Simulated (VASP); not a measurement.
A run of VASP 6.6.1 is set up as follows.

Contents of INCAR:

```
PREC = Accurate
ENCUT = 600
EDIFF = 1E-6
ISMEAR = 0
SIGMA = 0.15
LREAL = False
LASPH = True
NELM = 120
ALGO = Normal
ISIF = 2
LWAVE = False
LCHARG = False
GGA = PE
NBANDS = 31
GGA_COMPAT = False
```

Contents of KPOINTS:

```
regular mesh
0
Gamma
  3 3 2
```

The input POSCAR:

```
BeCd2S3
1.0
    5.1598404718      0.0000000036      0.0000000000
   -2.5799202391      4.4685529263      0.0000000000
    0.0000000000      0.0000000000      6.1908932766
Be Cd S
1 2 3
Direct
    0.0000000000      0.0000000000      0.5000000000
    0.3333333333      0.6666666667      0.0000000000
    0.6666666667      0.3333333333      0.0000000000
    0.5000000000      0.0000000000      0.5000000000
    0.0000000000      0.5000000000      0.5000000000
    0.5000000000      0.5000000000      0.5000000000
```

Potentials or basis: VASP PAW PBE potentials, release 64 (Be, Cd, S).

Launch:

```sh
$ cat potpaw_PBE.64/Be/POTCAR potpaw_PBE.64/Cd/POTCAR potpaw_PBE.64/S/POTCAR > POTCAR
$ mpirun -np 1 vasp_std > vasp.out
```

Problem. Estimate the band gap on the k mesh.

Solution. Zero (bands 22 and 23 overlap by 2.55 eV).

Problem. What does it give for the pressure?

Solution. -0.2 GPa.

Stress tensor (GPa, compression positive):
```
-0.26  0.00  0.00
 0.00 -0.26  0.00
 0.00  0.00 -0.10
```

Caveat: the k points lie up to 0.51 Å⁻¹ apart, too coarse for converged energies and pressures of a metal.

Timing: the PBE single point behind this (6 atoms in its input) took 44 s on one MPI rank of Intel Xeon 8481C. The host was shared with other jobs.
